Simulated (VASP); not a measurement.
# Si16O (a cell with a defect) in VASP: molecular dynamics with PBEsol

Aim: the molecular dynamics of Si16O (a cell with a defect) with PBEsol.

Program: VASP 6.6.1. These are calculated values, not measurements. Logs are shortened: lines on timing, memory, paths and dates and some standing lists are left out, and cuts for length are marked.

## (1) The cell of the first run

The cell holds a defect, 17 atoms: a = 7.679 Å, b = 7.679 Å, c = 7.679 Å, α = 60.00°, β = 60.00°, γ = 60.00°.

## (2) Molecular dynamics, PBEsol, collinear spin, zero start

Contents of INCAR:

```
PREC = Accurate
ENCUT = 520
EDIFF = 1E-5
ISMEAR = -1
SIGMA = 0.002
LREAL = Auto
LASPH = True
NELM = 150
ALGO = Normal
ISIF = 2
LWAVE = False
LCHARG = False
ISPIN = 2
MAGMOM = 0 0 0 0 0 0 0 0 0 0 0 0 0 0 0 0 0
LORBIT = 11
GGA = PS
IBRION = 0
NSW = 40
POTIM = 1.0
TEBEG = 1500.0
TEEND = 1500.0
ISYM = 0
NELMIN = 4
RANDOM_SEED = 209303 0 0
MDALGO = 2
SMASS = 0
KPAR = 2
NCORE = 2
```

Contents of KPOINTS:

```
regular mesh
0
Gamma
  2 2 2
```

Contents of POSCAR:

```
Si16O
1.0
    0.0000000000      5.4300000000      5.4300000000
    5.4300000000      0.0000000000      5.4300000000
    5.4300000000      5.4300000000      0.0000000000
Si O
16 1
Direct
   -0.0020920300     -0.0086246800     -0.0021128800
    0.1191907800      0.1207171200      0.1222735900
   -0.0021057600     -0.0014308500      0.4966462600
    0.1260922500      0.1196178800      0.6221525500
   -0.0051610600      0.4948240700      0.0123572300
    0.0806141700      0.6162348300      0.1781506300
   -0.0316925600      0.4905263500      0.5503707000
    0.1208307800      0.6246060900      0.6369623200
    0.4932670900     -0.0017033600     -0.0203614300
    0.6269269200      0.1495427400      0.0682164900
    0.5007338700      0.0385066000      0.4403668100
    0.6238737200      0.1247675700      0.6041180400
    0.4521793000      0.5055110300      0.0437377200
    0.6212353400      0.6223868700      0.1233280600
    0.4968243600      0.4984968800      0.4932703500
    0.6120054300      0.6672335100      0.5752289900
    0.4290207000      0.6859895400      0.8098280600
```

Potentials or basis: VASP PAW PBE potentials, release 64 (Si, O).

Launch:

```sh
$ cat potpaw_PBE.64/Si/POTCAR potpaw_PBE.64/O/POTCAR > POTCAR
$ mpirun -np 4 vasp_std > vasp.out
```

OUTCAR:

```text
PREC = Accurate
   ENCUT = 520
   EDIFF = 1E-5
   ISMEAR = -1
   LREAL = Auto
   LASPH = True
   NELM = 150
   ISIF = 2
   ISPIN = 2
   LORBIT = 11
   GGA = PS
   IBRION = 0
   NSW = 40
   POTIM = 1.0
   TEBEG = 1500.0
   ISYM = 0
   NELMIN = 4

 ion  position               nearest neighbor table
   1  0.998  0.991  0.998-   2 2.35  10 2.35   4 2.36   6 2.38
   2  0.119  0.121  0.122-   3 2.35   5 2.35   9 2.35   1 2.35
   3  0.998  0.999  0.497-   8 2.35   2 2.35  12 2.35   4 2.35
   4  0.126  0.120  0.622-   3 2.35   7 2.35   1 2.36  11 2.38
   5  0.995  0.495  0.012-  14 2.34   2 2.35   8 2.35   6 2.36
   6  0.081  0.616  0.178-  13 2.33   7 2.34   5 2.36   1 2.38
   7  0.968  0.491  0.550-  16 2.32   6 2.34   4 2.35   8 2.35
   8  0.121  0.625  0.637-   3 2.35   5 2.35   7 2.35  15 2.36
   9  0.493  0.998  0.980-   2 2.35  10 2.35  12 2.36  14 2.36
  10  0.627  0.150  0.068-  13 2.32  11 2.34   1 2.35   9 2.35
  11  0.501  0.039  0.440-  16 2.33  10 2.34  12 2.36   4 2.38
  12  0.624  0.125  0.604-  15 2.35   3 2.35   9 2.36  11 2.36
  13  0.452  0.506  0.044-  17 1.66  14 2.32  10 2.32   6 2.33  16 2.94
  14  0.621  0.622  0.123-  13 2.32  15 2.32   5 2.34   9 2.36
  15  0.497  0.498  0.493-  16 2.32  14 2.32  12 2.35   8 2.36
  16  0.612  0.667  0.575-  17 1.66  15 2.32   7 2.32  11 2.33  13 2.94
  17  0.429  0.686  0.810-  13 1.66  16 1.66

IMPORTANT INFORMATION: All symmetrisations will be switched off!
NOSYMM: (Re-)initialisation of all symmetry stuff for point group C_1.

----------------------------------------------------------------------------------------

                                     Primitive cell

  volume of cell :     320.2060

  direct lattice vectors                    reciprocal lattice vectors
     0.000000000  5.430000000  5.430000000    -0.092081031  0.092081031  0.092081031
     5.430000000  0.000000000  5.430000000     0.092081031 -0.092081031  0.092081031
     5.430000000  5.430000000  0.000000000     0.092081031  0.092081031 -0.092081031

  length of vectors
     7.679179644  7.679179644  7.679179644     0.159489025  0.159489025  0.159489025

  position of ions in fractional coordinates (direct lattice)
     0.997907970  0.991375320  0.997887120
     0.119190780  0.120717120  0.122273590
     0.997894240  0.998569150  0.496646260
     0.126092250  0.119617880  0.622152550
     0.994838940  0.494824070  0.012357230
     0.080614170  0.616234830  0.178150630
[... 9 lines left out ...]
     0.612005430  0.667233510  0.575228990
     0.429020700  0.685989540  0.809828060

  ion indices of the primitive-cell ions
   primitive index   ion index
                 1           1
                 2           2
                 3           3
                 4           4
                 5           5
                 6           6
[... 9 lines left out ...]
                16          16
                17          17

----------------------------------------------------------------------------------------

 KPOINTS: regular mesh

Automatic generation of k-mesh.
 Grid dimensions read from file:
 generate k-points for:    2    2    2

 Generating k-lattice:

  Cartesian coordinates                     Fractional coordinates (reciprocal lattice)
    -0.046040516  0.046040516  0.046040516     0.500000000  0.000000000  0.000000000
     0.046040516 -0.046040516  0.046040516     0.000000000  0.500000000  0.000000000
     0.046040516  0.046040516 -0.046040516     0.000000000  0.000000000  0.500000000

  Length of vectors
     0.079744512  0.079744512  0.079744512

  Shift w.r.t. Gamma in fractional coordinates (k-lattice)
     0.000000000  0.000000000  0.000000000

 Subroutine IBZKPT returns following result:
 ===========================================

 Found      8 irreducible k-points:

 Following reciprocal coordinates:
            Coordinates               Weight
  0.000000  0.000000  0.000000      1.000000
  0.500000  0.000000  0.000000      1.000000
  0.000000  0.500000  0.000000      1.000000
  0.000000  0.000000  0.500000      1.000000
  0.500000  0.500000  0.500000      1.000000
  0.500000  0.500000  0.000000      1.000000
  0.000000  0.500000  0.500000      1.000000
  0.500000  0.000000  0.500000      1.000000
   k-points           NKPTS =      8   k-points in BZ     NKDIM =      8   number of bands    NBANDS=     44
   number of dos      NEDOS =    301   number of ions     NIONS =     17
   total plane-waves  NPLWV = 216000
   dimension x,y,z NGX =    60 NGY =   60 NGZ =   60
   dimension x,y,z NGXF=   120 NGYF=  120 NGZF=  120
   ions per type =              16   1
   NGX,Y,Z   is equivalent  to a cutoff of  12.99, 12.99, 12.99 a.u.
   NGXF,Y,Z  is equivalent  to a cutoff of  25.98, 25.98, 25.98 a.u.
 SYSTEM =  unknown system
   PREC   = accura    normal or accurate (medium, high low for compatibility)
   ISTART =      0    job   : 0-new  1-cont  2-samecut
   ICHARG =      2    charge: 1-file 2-atom 10-const
   ISPIN  =      2    spin polarized calculation?
   LNONCOLLINEAR =      F non collinear calculations
   LSORBIT =      F    spin-orbit coupling
   LASPH  =      T    aspherical Exc in radial PAW
   ENCUT  =  520.0 eV  38.22 Ry    6.18 a.u.  14.28 14.28 14.28*2*pi/ulx,y,z
   NELM   =    150;   NELMIN=  4; NELMDL= -5     # of ELM steps
   EDIFF  = 0.1E-04   stopping-criterion for ELM
   LREAL  =      T    real-space projection
   EDIFFG = 0.1E-03   stopping-criterion for IOM
   NSW    =     40    number of steps for IOM
   IBRION =      0    ionic relax: 0-MD 1-quasi-New 2-CG
   NFREE  =      0    steps in history (QN), initial steepest desc. (CG)
   ISIF   =      2    stress and relaxation
   ISYM   =      0    0-nonsym 1-usesym 2-fastsym
   POTIM  = 1.0000    time-step for ionic-motion
   TEBEG  = 1500.0;   TEEND  =1500.0 temperature during run
   PSTRESS=    0.0 pullay stress
   NELECT =      70.0000    total number of electrons
   NUPDOWN=      -1.0000    fix difference up-down
   EMIN   =  10.00;   EMAX   =-10.00  energy-range for DOS
   EFERMI =   0.00;   METHOD = LEGACY
   ISMEAR =    -1;   SIGMA  =   0.00  broadening in eV -4-tet -1-fermi 0-gaus
   EFERMI_NEDOS =   21; number of points for ismear=-14 and -15
   IALGO  =     38    algorithm
   IMIX   =      4    mixing-type and parameters
     AMIX     =   0.40;   BMIX     =  1.00
     AMIX_MAG =   1.60;   BMIX_MAG =  1.00
  volume/ion in A,a.u.               =      18.84       127.11
  Fermi-wavevector in a.u.,A,eV,Ry     =   0.986199  1.863645 13.232857  0.972588
  Thomas-Fermi vector in A             =   2.117562
   LORBIT       =     11    0 simple, 1 ext, 2 COOP (PROOUT), +10 PAW based schemes
   GGA     = PS    functional components
   LHFCALC =     F    Hartree Fock is set to
   AEXX    =    0.0000 exact exchange contribution
   IVDW    =     0    specifies the selected vdW correction
   LEPSILON=     F    determine dielectric tensor
   LRPA    =     F    only Hartree local field effects (RPA)
 molecular dynamics for ions
 spin polarized calculation
  energy-cutoff  :      520.00
  volume of cell :      320.21
 maximum number of plane-waves:      8646
 NGX is ok and might be reduce to    60

--------------------------------------- Ionic step        1  -------------------------------------------

 number of electron      70.0000000 magnetization       0.0000000

 number of electron      70.0000000 magnetization      -0.0000000

 Free energy of the ion-electron system (eV)
  ---------------------------------------------------
  ext. energy  EPLUGINS =         0.00000000
  ---------------------------------------------------
  free energy    TOTEN  =       -98.32018049 eV

  energy without entropy =      -98.32018049  energy(sigma->0) =      -98.32018049

------------------------ aborting loop because EDIFF is reached ----------------------------------------

  FORCE on cell =-STRESS in cart. coord.  units (eV):
  Direction    XX          YY          ZZ          XY          YZ          ZX
  --------------------------------------------------------------------------------------
  -------------------------------------------------------------------------------------
  Total        4.5598818      4.5112225      5.1282957      2.8864033     -2.1227969     -2.0381896
  in kB       22.8157467     22.5722755     25.6598526     14.4423584    -10.6215901    -10.1982504
  external PRESSURE =      23.6826250 kB  Pullay stress =       0.0000000 kB
[... 162 lines left out ...]
  ENERGY OF THE ELECTRON-ION-THERMOSTAT SYSTEM (eV)
  ---------------------------------------------------
% ion-electron   TOTEN  =       -98.259493  see above
  kinetic energy EKIN   =         3.042032
  kin. lattice  EKIN_LAT=         0.000000  (temperature 1470.88 K)
  nose potential ES     =        -0.000393
  nose kinetic   EPS    =         0.000004
  ---------------------------------------------------
  total energy   ETOTAL =       -95.217850 eV

[... ionic steps 4 to 37 ...]

--------------------------------------- Ionic step       38  -------------------------------------------

 number of electron      70.0000001 magnetization      -0.0000000

------------------------ aborting loop because EDIFF is reached ----------------------------------------
[... 119 lines left out ...]
--------------------------------------- Ionic step       40  -------------------------------------------

 number of electron      70.0000002 magnetization      -0.0000000

 Free energy of the ion-electron system (eV)
  ---------------------------------------------------
  ext. energy  EPLUGINS =         0.00000000
  ---------------------------------------------------
  free energy    TOTEN  =       -94.94100972 eV

  energy without entropy =      -94.94100972  energy(sigma->0) =      -94.94100972

 E-fermi :   5.9277     XC(G=0):  -9.7806

 val. band max:        5.8462178321   @ k =   0.0000   0.0000   0.0000
 cond. band min:       6.1631903164   @ k =   0.0000   0.0000   0.0000
 fundamental gap:      0.3169724843
 Fermi energy:         5.9277128312

 spin component 1

 k-point     1 :       0.0000    0.0000    0.0000
  band No.  band energies     occupation
      1     -13.1435      1.00000
      2      -5.9317      1.00000
      3      -4.0830      1.00000
      4      -3.7055      1.00000
      5      -3.6443      1.00000
      6      -3.3140      1.00000
[... 365 lines left out ...]
     43       8.5445      0.00000
     44       9.2165      0.00000
 Fermi energy:         5.9277128312

 spin component 2

 k-point     1 :       0.0000    0.0000    0.0000
  band No.  band energies     occupation
      1     -13.1435      1.00000
      2      -5.9317      1.00000
      3      -4.0829      1.00000
      4      -3.7055      1.00000
      5      -3.6443      1.00000
      6      -3.3140      1.00000
[... 415 lines left out ...]
  ENERGY OF THE ELECTRON-ION-THERMOSTAT SYSTEM (eV)
  ---------------------------------------------------
% ion-electron   TOTEN  =       -94.941010  see above
  kinetic energy EKIN   =         2.885955
  kin. lattice  EKIN_LAT=         0.000000  (temperature 1395.41 K)
  nose potential ES     =        -3.637354
  nose kinetic   EPS    =         0.480455
  ---------------------------------------------------
  total energy   ETOTAL =       -95.211954 eV

 total charge

# of ion       s       p       d       tot
------------------------------------------
    1        0.783   0.799   0.000   1.581
    2        0.753   0.902   0.000   1.654
    3        0.752   0.918   0.000   1.671
    4        0.771   0.816   0.000   1.587
    5        0.751   0.881   0.000   1.632
    6        0.780   0.810   0.000   1.590
[... 9 lines left out ...]
   16        0.752   0.895   0.000   1.647
   17        1.572   3.440   0.000   5.012
--------------------------------------------------
tot         13.832  17.448   0.000  31.280

 magnetization (x)

# of ion       s       p       d       tot
------------------------------------------
    1       -0.000  -0.000   0.000  -0.000
    2       -0.000   0.000   0.000   0.000
    3       -0.000  -0.000   0.000  -0.000
    4        0.000   0.000   0.000   0.000
    5        0.000  -0.000   0.000  -0.000
    6       -0.000  -0.000   0.000  -0.000
[... 9 lines left out ...]
   16        0.000  -0.000   0.000  -0.000
   17        0.000  -0.000   0.000   0.000
--------------------------------------------------
tot          0.000  -0.000   0.000  -0.000
```

It took 40 min on 4 MPI ranks of Intel Xeon Platinum 8259CL at 2.50GHz (Skylake/Cascade Lake), shared host; peak memory 0.58 GiB.

What came out:

* Valence electrons inside the program's atomic spheres: Si 1.58, 1.65, 1.67, 1.59, 1.63, 1.66, 1.62, 1.60, 1.70, 1.73 (each value once); O 5.01

Step by step:
```tsv
step	potential energy change (eV)	largest force (eV/Å)	pressure (GPa)	volume (Å³)	temperature (K)
1	0.0000	0.0939	2.37	320.21	1500
2	0.0156	0.3628	2.38	320.21	1492
3	0.0607	0.6576	2.43	320.21	1471
4	0.1337	0.9445	2.50	320.21	1437
5	0.2324	1.2131	2.61	320.21	1391
6	0.3534	1.5248	2.70	320.21	1337
7	0.4930	1.8453	2.80	320.21	1278
8	0.6469	2.1606	2.91	320.21	1216
9	0.8105	2.4673	3.01	320.21	1154
10	0.9793	2.7583	3.10	320.21	1095
11	1.1489	3.0293	3.18	320.21	1042
12	1.3153	3.2760	3.23	320.21	996
13	1.4748	3.4931	3.27	320.21	961
14	1.6243	3.6765	3.29	320.21	937
15	1.7613	3.8197	3.27	320.21	927
16	1.8837	3.9236	3.23	320.21	933
17	1.9901	3.9829	3.16	320.21	957
18	2.0797	3.9961	3.05	320.21	1000
19	2.1526	3.9652	2.90	320.21	1064
20	2.2093	3.8887	2.73	320.21	1151
21	2.2515	3.7696	2.52	320.21	1263
22	2.2815	3.6139	2.29	320.21	1399
23	2.3025	3.4266	2.01	320.21	1558
24	2.3181	3.2136	1.72	320.21	1738
25	2.3326	2.9819	1.41	320.21	1932
26	2.3501	2.7379	1.08	320.21	2132
27	2.3745	2.5312	0.74	320.21	2325
28	2.4092	2.4245	0.40	320.21	2498
29	2.4564	2.5274	0.06	320.21	2635
30	2.5172	2.7855	-0.26	320.21	2722
31	2.5909	3.0200	-0.57	320.21	2750
32	2.6759	3.2239	-0.87	320.21	2717
33	2.7692	3.3958	-1.14	320.21	2626
34	2.8675	3.5343	-1.39	320.21	2488
35	2.9671	3.6449	-1.62	320.21	2315
36	3.0645	3.7252	-1.82	320.21	2123
37	3.1564	3.7773	-2.01	320.21	1926
38	3.2406	3.8048	-2.18	320.21	1734
39	3.3153	3.8067	-2.34	320.21	1556
40	3.3792	3.7855	-2.48	320.21	1395
```

Caveat: the k points lie up to 0.50 Å⁻¹ apart; the PAW data sets were made with another functional, which shifts forces and pressure a little.
